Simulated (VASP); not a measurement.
# BP (zincblende type) (F-43m) in VASP: notebook, part 2 of 3

VASP 6.6.1.

## (3) Single point, r2SCAN (8.40 Å³/atom)

This run uses another cell than the first one, of 8.40 Å³/atom.

Input file POSCAR:

```
BP
1.0
    0.0000000000      2.0329347817      2.0329347817
    2.0329347817      0.0000000000      2.0329347817
    2.0329347817      2.0329347817      0.0000000000
B P
1 1
Direct
    0.0000000000      0.0000000000      0.0000000000
    0.2500000000      0.2500000000      0.2500000000
```

Input file INCAR.step1:

```
SYSTEM = BP
PREC     = Accurate       ! precision mode
ENCUT    = 550            ! plane-wave cutoff, eV
ISMEAR   = -1             ! smearing method
SIGMA    = 0.08           ! smearing width, eV
LREAL    = .FALSE.        ! projectors in reciprocal space
LASPH    = .TRUE.         ! aspherical terms in the spheres
NELM     = 120            ! most SCF steps
NBANDS   = 11             ! bands
GGA      = PE             ! functional
ALGO     = Normal         ! electronic algorithm
EDIFF    = 1E-5           ! SCF threshold, eV
LWAVE    = .TRUE.         ! write WAVECAR
LCHARG   = .FALSE.        ! write CHGCAR
GGA_COMPAT= .FALSE.
```

Input file INCAR.step2:

```
SYSTEM = BP
PREC     = Accurate       ! precision mode
ENCUT    = 550            ! plane-wave cutoff, eV
EDIFF    = 1E-6           ! SCF threshold, eV
ISMEAR   = -1             ! smearing method
SIGMA    = 0.08           ! smearing width, eV
LREAL    = .FALSE.        ! projectors in reciprocal space
LASPH    = .TRUE.         ! aspherical terms in the spheres
NELM     = 120            ! most SCF steps
ALGO     = Normal         ! electronic algorithm
ISIF     = 2              ! what is computed and relaxed
LWAVE    = .FALSE.        ! write WAVECAR
LCHARG   = .TRUE.         ! write CHGCAR
METAGGA  = R2SCAN         ! meta-GGA
LMIXTAU  = .TRUE.       
LELF     = .TRUE.         ! ELF
LVHAR    = .TRUE.       
NBANDS   = 11             ! bands
ISTART   = 1            
GGA_COMPAT= .FALSE.
```

Input file KPOINTS:

```
regular mesh
0
G
  16 16 16
  0 0 0
```

Potentials or basis: VASP PAW PBE potentials, release 64 (B, P).

On the command line:

```console
cat potpaw_PBE.64/B/POTCAR potpaw_PBE.64/P/POTCAR > POTCAR
cp INCAR.step1 INCAR
mpirun -np 1 vasp_std > vasp.out
cp INCAR.step2 INCAR
mpirun -np 1 vasp_std > vasp.out
```

OUTCAR:

```text
SYSTEM = BP
   PREC = Accurate
   ENCUT = 550
   EDIFF = 1E-6
   ISMEAR = -1
   LREAL = .FALSE.
   LASPH = .TRUE.
   NELM = 120
   ISIF = 2
   METAGGA = R2SCAN
   ISTART = 1

 ion  position               nearest neighbor table
   1  0.000  0.000  0.000-   2 1.76   2 1.76   2 1.76   2 1.76
   2  0.250  0.250  0.250-   1 1.76   1 1.76   1 1.76   1 1.76

  LATTYP: Found a face centered cubic cell.
 ALAT       =     4.0658695634

  Lattice vectors:

 A1 = (   0.0000000000,   2.0329347817,   2.0329347817)
 A2 = (   2.0329347817,   0.0000000000,   2.0329347817)
 A3 = (   2.0329347817,   2.0329347817,   0.0000000000)

Analysis of symmetry for initial positions (statically):
=====================================================================
 Subroutine PRICEL returns:
 Original cell was already a primitive cell.

 Routine SETGRP: Setting up the symmetry group for a
 face centered cubic supercell.

 Subroutine GETGRP returns: Found 24 space group operations
 (whereof 24 operations were pure point group operations)
 out of a pool of 48 trial point group operations.

The static configuration has the point symmetry T_d .

Analysis of symmetry for dynamics (positions and initial velocities):
=====================================================================
 Subroutine PRICEL returns:
 Original cell was already a primitive cell.

 Routine SETGRP: Setting up the symmetry group for a
 face centered cubic supercell.

 Subroutine GETGRP returns: Found 24 space group operations
 (whereof 24 operations were pure point group operations)
 out of a pool of 48 trial point group operations.

The dynamic configuration has the point symmetry T_d .

 Subroutine INISYM returns: Found 24 space group operations
 (whereof 24 operations are pure point group operations),
 and found     1 'primitive' translations

----------------------------------------------------------------------------------------

                                     Primitive cell

  volume of cell :      16.8035

  direct lattice vectors                    reciprocal lattice vectors
     0.000000000  2.032934782  2.032934782    -0.245949848  0.245949848  0.245949848
     2.032934782  0.000000000  2.032934782     0.245949848 -0.245949848  0.245949848
     2.032934782  2.032934782  0.000000000     0.245949848  0.245949848 -0.245949848

  length of vectors
     2.875003940  2.875003940  2.875003940     0.425997632  0.425997632  0.425997632

  position of ions in fractional coordinates (direct lattice)
     0.000000000  0.000000000  0.000000000
     0.250000000  0.250000000  0.250000000

  ion indices of the primitive-cell ions
   primitive index   ion index
                 1           1
                 2           2

----------------------------------------------------------------------------------------

 KPOINTS: regular mesh

Automatic generation of k-mesh.
 Grid dimensions read from file:
 generate k-points for:   16   16   16

 Generating k-lattice:

  Cartesian coordinates                     Fractional coordinates (reciprocal lattice)
    -0.015371865  0.015371865  0.015371865     0.062500000  0.000000000  0.000000000
     0.015371865 -0.015371865  0.015371865     0.000000000  0.062500000  0.000000000
     0.015371865  0.015371865 -0.015371865     0.000000000  0.000000000  0.062500000

  Length of vectors
     0.026624852  0.026624852  0.026624852

  Shift w.r.t. Gamma in fractional coordinates (k-lattice)
     0.000000000  0.000000000  0.000000000

 Subroutine IBZKPT returns following result:
 ===========================================

 Found    145 irreducible k-points:

 Following reciprocal coordinates:
            Coordinates               Weight
  0.000000  0.000000  0.000000      1.000000
  0.062500  0.000000  0.000000      8.000000
  0.125000  0.000000  0.000000      8.000000
  0.187500  0.000000  0.000000      8.000000
  0.250000  0.000000  0.000000      8.000000
  0.312500  0.000000  0.000000      8.000000
[... 16 lines left out ...]
 -0.125000  0.062500  0.000000     24.000000
 -0.062500  0.062500  0.000000     12.000000
 [... further k-points ...]
   k-points           NKPTS =    145   k-points in BZ     NKDIM =    145   number of bands    NBANDS=     11
   number of dos      NEDOS =    301   number of ions     NIONS =      2
   total plane-waves  NPLWV =  13824
   dimension x,y,z NGX =    24 NGY =   24 NGZ =   24
   dimension x,y,z NGXF=    48 NGYF=   48 NGZF=   48
   ions per type =               1   1
   NGX,Y,Z   is equivalent  to a cutoff of  13.88, 13.88, 13.88 a.u.
   NGXF,Y,Z  is equivalent  to a cutoff of  27.76, 27.76, 27.76 a.u.
 SYSTEM =  BP
   PREC   = accura    normal or accurate (medium, high low for compatibility)
   ISTART =      1    job   : 0-new  1-cont  2-samecut
   ICHARG =      0    charge: 1-file 2-atom 10-const
   ISPIN  =      1    spin polarized calculation?
   LNONCOLLINEAR =      F non collinear calculations
   LSORBIT =      F    spin-orbit coupling
   LASPH  =      T    aspherical Exc in radial PAW
   ENCUT  =  550.0 eV  40.42 Ry    6.36 a.u.   5.50  5.50  5.50*2*pi/ulx,y,z
   NELM   =    120;   NELMIN=  2; NELMDL=  0     # of ELM steps
   EDIFF  = 0.1E-05   stopping-criterion for ELM
   LREAL  =      F    real-space projection
   EDIFFG = 0.1E-04   stopping-criterion for IOM
   NSW    =      0    number of steps for IOM
   IBRION =     -1    ionic relax: 0-MD 1-quasi-New 2-CG
   NFREE  =      0    steps in history (QN), initial steepest desc. (CG)
   ISIF   =      2    stress and relaxation
   ISYM   =      2    0-nonsym 1-usesym 2-fastsym
   POTIM  = 0.5000    time-step for ionic-motion
   TEBEG  =    0.0;   TEEND  =   0.0 temperature during run
   PSTRESS=    0.0 pullay stress
   NELECT =       8.0000    total number of electrons
   NUPDOWN=      -1.0000    fix difference up-down
   EMIN   =  10.00;   EMAX   =-10.00  energy-range for DOS
   EFERMI =   0.00;   METHOD = LEGACY
   ISMEAR =    -1;   SIGMA  =   0.08  broadening in eV -4-tet -1-fermi 0-gaus
   EFERMI_NEDOS =   21; number of points for ismear=-14 and -15
   IALGO  =     38    algorithm
   IMIX   =      4    mixing-type and parameters
     AMIX     =   0.40;   BMIX     =  1.00
     AMIX_MAG =   1.60;   BMIX_MAG =  1.00
  volume/ion in A,a.u.               =       8.40        56.70
  Fermi-wavevector in a.u.,A,eV,Ry     =   1.278315  2.415666 22.233151  1.634090
  Thomas-Fermi vector in A             =   2.410865
   LORBIT       =      0    0 simple, 1 ext, 2 COOP (PROOUT), +10 PAW based schemes
   METAGGA = R2SCAN    functional components
   LHFCALC =     F    Hartree Fock is set to
   AEXX    =    0.0000 exact exchange contribution
   IVDW    =     0    specifies the selected vdW correction
   LEPSILON=     F    determine dielectric tensor
   LRPA    =     F    only Hartree local field effects (RPA)
 non-spin polarized calculation
  energy-cutoff  :      550.00
  volume of cell :       16.80
 maximum number of plane-waves:       531
 NGX is ok and might be reduce to    24

 number of electron       8.0000000 magnetization

 Free energy of the ion-electron system (eV)
  ---------------------------------------------------
  ext. energy  EPLUGINS =         0.00000000
  ---------------------------------------------------
  free energy    TOTEN  =       -15.73503539 eV

  energy without entropy =      -15.73500487  energy(sigma->0) =      -15.73502013

 E-fermi :  12.1454     XC(G=0): -13.0614

 val. band max:       11.7239519115   @ k =   0.0000   0.0000   0.0000
 cond. band min:      12.5342009297   @ k =   0.5000   0.5000   0.0000
 fundamental gap:      0.8102490182
 Fermi energy:        12.1454250261

 k-point     1 :       0.0000    0.0000    0.0000
  band No.  band energies     occupation
      1      -7.8346      2.00000
      2      11.7240      1.98975
      3      11.7240      1.98975
      4      11.7240      1.98975
      5      16.2236      0.00000
      6      16.2236      0.00000
      7      16.2236      0.00000
      8      25.1961      0.00000
      9      25.5107      0.00000
     10      25.5107      0.00000
     11      27.5326      0.00000
[... 309 lines left out ...]
 k-point    24 :      -0.0625    0.0625    0.0000
  band No.  band energies     occupation
      1      -7.5812      2.00000
      2      10.3840      2.00000
      3      10.6681      2.00000
      4      11.6465      1.99610
      5      16.4401      0.00000
      6      16.8425      0.00000
      7      17.3379      0.00000
      8      24.0587      0.00000
      9      24.4774      0.00000
     10      25.9324      0.00000
     11      28.3488      0.00000

 [... further k-points ...]

------------------------ aborting loop because EDIFF is reached ----------------------------------------

  FORCE on cell =-STRESS in cart. coord.  units (eV):
  Direction    XX          YY          ZZ          XY          YZ          ZX
  --------------------------------------------------------------------------------------
  -------------------------------------------------------------------------------------
  Total       10.5158148     10.5158148     10.5158148      0.0000000      0.0000000     -0.0000000
  in kB     1002.6588156   1002.6588156   1002.6588156      0.0000000      0.0000000     -0.0000000
  external PRESSURE =    1002.6588156 kB  Pullay stress =       0.0000000 kB

 VOLUME and BASIS-vectors are now :
 -----------------------------------------------------------------------------
  energy-cutoff  :      550.00
  volume of cell :       16.80
      direct lattice vectors                 reciprocal lattice vectors
     0.000000000  2.032934782  2.032934782    -0.245949848  0.245949848  0.245949848
     2.032934782  0.000000000  2.032934782     0.245949848 -0.245949848  0.245949848
     2.032934782  2.032934782  0.000000000     0.245949848  0.245949848 -0.245949848

 POSITION                                       TOTAL-FORCE (eV/Angst)
 -----------------------------------------------------------------------------------
      0.00000      0.00000      0.00000         0.000000      0.000000      0.000000
      1.01647      1.01647      1.01647        -0.000000     -0.000000     -0.000000
 -----------------------------------------------------------------------------------
    total drift:                               -0.000000     -0.000000     -0.000000

  FREE ENERGIE OF THE ION-ELECTRON SYSTEM (eV)
  ---------------------------------------------------
  free  energy   TOTEN  =       -15.7350353857 eV

  energy  without entropy=      -15.7350048686  energy(sigma->0) =      -15.73502013
```

Run time: 61 s. Hardware: 1 thread of Intel Xeon 8481C, shared host; peak memory 0.16 GiB.

Results:

```
Free energy            : -15.7350 eV
Pressure               : 100.3 GPa
Band gap on the k mesh : 0.81 eV (least direct gap 4.50 eV)
```

Caveat: the cell stands under pressure; the PAW data sets were made with another functional, which shifts forces and pressure a little. A k mesh can miss the band edges.

## (4) Single point, r2SCAN (10.97 Å³/atom)

This run uses another cell than the first one, of 10.97 Å³/atom.

Input file POSCAR:

```
BP
1.0
    0.0000000000      2.2218866457      2.2218866457
    2.2218866457      0.0000000000      2.2218866457
    2.2218866457      2.2218866457      0.0000000000
B P
1 1
Direct
    0.0000000000      0.0000000000      0.0000000000
    0.2500000000      0.2500000000      0.2500000000
```

Input file INCAR.step1:

```
  PREC = Accurate
  ENCUT = 550
  ISMEAR = -1
  SIGMA = 0.08
  LREAL = False
  LASPH = True
  NELM = 120
  NBANDS = 11
  GGA = PE
  ALGO = Normal
  EDIFF = 1E-5
  LWAVE = True
  LCHARG = False
  GGA_COMPAT = False
```

Input file INCAR.step2:

```
  PREC = Accurate
  ENCUT = 550
  EDIFF = 1E-6
  ISMEAR = -1
  SIGMA = 0.08
  LREAL = False
  LASPH = True
  NELM = 120
  ALGO = Normal
  ISIF = 2
  LWAVE = False
  LCHARG = False
  METAGGA = R2SCAN
  LMIXTAU = True
  NBANDS = 11
  ISTART = 1
  GGA_COMPAT = False
```

Input file KPOINTS:

```
regular mesh
0
Gamma
  16 16 16
```

Potentials or basis: VASP PAW PBE potentials, release 64 (B, P).

On the command line:

```console
cat potpaw_PBE.64/B/POTCAR potpaw_PBE.64/P/POTCAR > POTCAR
cp INCAR.step1 INCAR
mpirun -np 1 vasp_std > vasp.out
cp INCAR.step2 INCAR
mpirun -np 1 vasp_std > vasp.out
```

OUTCAR:

```text
PREC = Accurate
   ENCUT = 550
   EDIFF = 1E-6
   ISMEAR = -1
   LREAL = False
   LASPH = True
   NELM = 120
   ISIF = 2
   METAGGA = R2SCAN
   ISTART = 1

 ion  position               nearest neighbor table
   1  0.000  0.000  0.000-   2 1.92   2 1.92   2 1.92   2 1.92
   2  0.250  0.250  0.250-   1 1.92   1 1.92   1 1.92   1 1.92

  LATTYP: Found a face centered cubic cell.
 ALAT       =     4.4437732914

  Lattice vectors:

[... 518 lines left out ...]
     11      21.7238      0.00000

 [... further k-points ...]

------------------------ aborting loop because EDIFF is reached ----------------------------------------

  FORCE on cell =-STRESS in cart. coord.  units (eV):
  Direction    XX          YY          ZZ          XY          YZ          ZX
  --------------------------------------------------------------------------------------
  -------------------------------------------------------------------------------------
  Total        1.5334890      1.5334890      1.5334890     -0.0000000      0.0000000      0.0000000
  in kB      111.9942059    111.9942059    111.9942059     -0.0000000      0.0000000      0.0000000
  external PRESSURE =     111.9942059 kB  Pullay stress =       0.0000000 kB

 VOLUME and BASIS-vectors are now :
 -----------------------------------------------------------------------------
  energy-cutoff  :      550.00
  volume of cell :       21.94
      direct lattice vectors                 reciprocal lattice vectors
     0.000000000  2.221886646  2.221886646    -0.225033982  0.225033982  0.225033982
     2.221886646  0.000000000  2.221886646     0.225033982 -0.225033982  0.225033982
     2.221886646  2.221886646  0.000000000     0.225033982  0.225033982 -0.225033982

 POSITION                                       TOTAL-FORCE (eV/Angst)
 -----------------------------------------------------------------------------------
      0.00000      0.00000      0.00000        -0.000000     -0.000000     -0.000000
      1.11094      1.11094      1.11094         0.000000      0.000000      0.000000
 -----------------------------------------------------------------------------------
    total drift:                                0.000000      0.000000      0.000000

  FREE ENERGIE OF THE ION-ELECTRON SYSTEM (eV)
  ---------------------------------------------------
  free  energy   TOTEN  =       -17.2672558976 eV

  energy  without entropy=      -17.2672538233  energy(sigma->0) =      -17.26725486
```

OUTCAR.step1:

```text
PREC = Accurate
   ENCUT = 550
   ISMEAR = -1
   LREAL = False
   LASPH = True
[... 556 lines left out ...]
      0.00000      0.00000      0.00000         0.000000      0.000000      0.000000
      1.11094      1.11094      1.11094        -0.000000     -0.000000     -0.000000
 -----------------------------------------------------------------------------------
    total drift:                               -0.000000     -0.000000      0.000000

  FREE ENERGIE OF THE ION-ELECTRON SYSTEM (eV)
  ---------------------------------------------------
  free  energy   TOTEN  =       -12.8731601350 eV

  energy  without entropy=      -12.8731529763  energy(sigma->0) =      -12.87315656
```

OSZICAR.step1:

```text
N       E                     dE             d eps       ncg     rms          rms(c)
DAV:   1     0.106759605189E+02    0.10676E+02   -0.41760E+03  3198   0.694E+02
DAV:   2    -0.130539912523E+02   -0.23730E+02   -0.22391E+02  4233   0.115E+02
DAV:   3    -0.137196150631E+02   -0.66562E+00   -0.66336E+00  4018   0.165E+01
DAV:   4    -0.137221461084E+02   -0.25310E-02   -0.25308E-02  3617   0.119E+00
DAV:   5    -0.137221581559E+02   -0.12048E-04   -0.12048E-04  3943   0.830E-02    0.789E+00
DAV:   6    -0.129927353488E+02    0.72942E+00   -0.15680E+00  3637   0.563E+00    0.424E+00
DAV:   7    -0.128810836244E+02    0.11165E+00   -0.30016E-01  4010   0.273E+00    0.141E+00
DAV:   8    -0.128726460091E+02    0.84376E-02   -0.28851E-02  3776   0.996E-01    0.213E-01
DAV:   9    -0.128729620342E+02   -0.31603E-03   -0.70065E-04  3740   0.185E-01    0.143E-01
DAV:  10    -0.128731491740E+02   -0.18714E-03   -0.23552E-04  3607   0.973E-02    0.302E-02
DAV:  11    -0.128731592616E+02   -0.10088E-04   -0.11110E-05  3935   0.221E-02    0.377E-02
DAV:  12    -0.128731601350E+02   -0.87335E-06   -0.43166E-06  1841   0.105E-02
   1 F= -.12873160E+02 E0= -.12873157E+02  d E =-.715870E-05
```

Run time: 54 s. Hardware: 1 thread of Intel Xeon 8481C, shared host; peak memory 0.16 GiB.

What came out:

```
Free energy            : -17.2673 eV
Pressure               : 11.2 GPa
Band gap on the k mesh : 1.35 eV (least direct gap 3.74 eV)
```

Caveat: the cell stands under pressure; the PAW data sets were made with another functional, which shifts forces and pressure a little.

## (5) Single point, r2SCAN (10.27 Å³/atom)

Input file POSCAR:

```
BP
1.0
    0.0000000000      2.1735693677      2.1735693677
    2.1735693677      0.0000000000      2.1735693677
    2.1735693677      2.1735693677      0.0000000000
B P
1 1
Direct
    0.0000000000      0.0000000000      0.0000000000
    0.2500000000      0.2500000000      0.2500000000
```

Input file INCAR.step1:

```
PREC = Accurate
ENCUT = 550
ISMEAR = -1
SIGMA = 0.08
LREAL = False
LASPH = True
NELM = 120
NBANDS = 11
GGA = PE
ALGO = Normal
EDIFF = 1E-5
LWAVE = True
LCHARG = False
GGA_COMPAT = False
```

Input file INCAR.step2:

```
PREC = Accurate
ENCUT = 550
EDIFF = 1E-6
ISMEAR = -1
SIGMA = 0.08
LREAL = False
LASPH = True
NELM = 120
ALGO = Normal
ISIF = 2
LWAVE = False
LCHARG = False
METAGGA = R2SCAN
LMIXTAU = True
NBANDS = 11
ISTART = 1
GGA_COMPAT = False
```

KPOINTS is that of step 4.

On the command line:

```console
cat potpaw_PBE.64/B/POTCAR potpaw_PBE.64/P/POTCAR > POTCAR
cp INCAR.step1 INCAR
mpirun -np 1 vasp_std > vasp.out
cp INCAR.step2 INCAR
mpirun -np 1 vasp_std > vasp.out
```

It took 78 s on 1 thread of Intel Xeon 8481C, shared host; peak memory 0.16 GiB.

The run converged. Its results:

```yaml
Free_energy: -17.1034 eV
Pressure: 26.8 GPa
Band_gap_on_the_k_mesh: 1.24 eV (least direct gap 3.88 eV)
```

Levels at points of the mesh, in eV from the valence-band top:
| k point | band 1 | band 2 | band 3 | band 4 | band 5 | band 6 | band 7 | band 8 | band 9 |
| --- | --- | --- | --- | --- | --- | --- | --- | --- | --- |
| (0.00, 0.00, 0.00) | -17.49 | 0.00 | 0.00 | 0.00 | 3.88 | 3.88 | 3.88 | 10.15 | 13.03 |
| (0.50, 0.00, 0.00) | -13.47 | -10.49 | -2.02 | -2.02 | 4.99 | 5.11 | 5.11 | 11.41 | 16.40 |
| (0.50, 0.50, 0.00) | -11.60 | -9.84 | -4.83 | -4.83 | 1.27 | 1.81 | 14.37 | 14.37 | 18.17 |

Caveat: the cell stands under pressure; the PAW data sets were made with another functional, which shifts forces and pressure a little. A k mesh can miss the band edges.

(Part 2 of 3 ends here.)
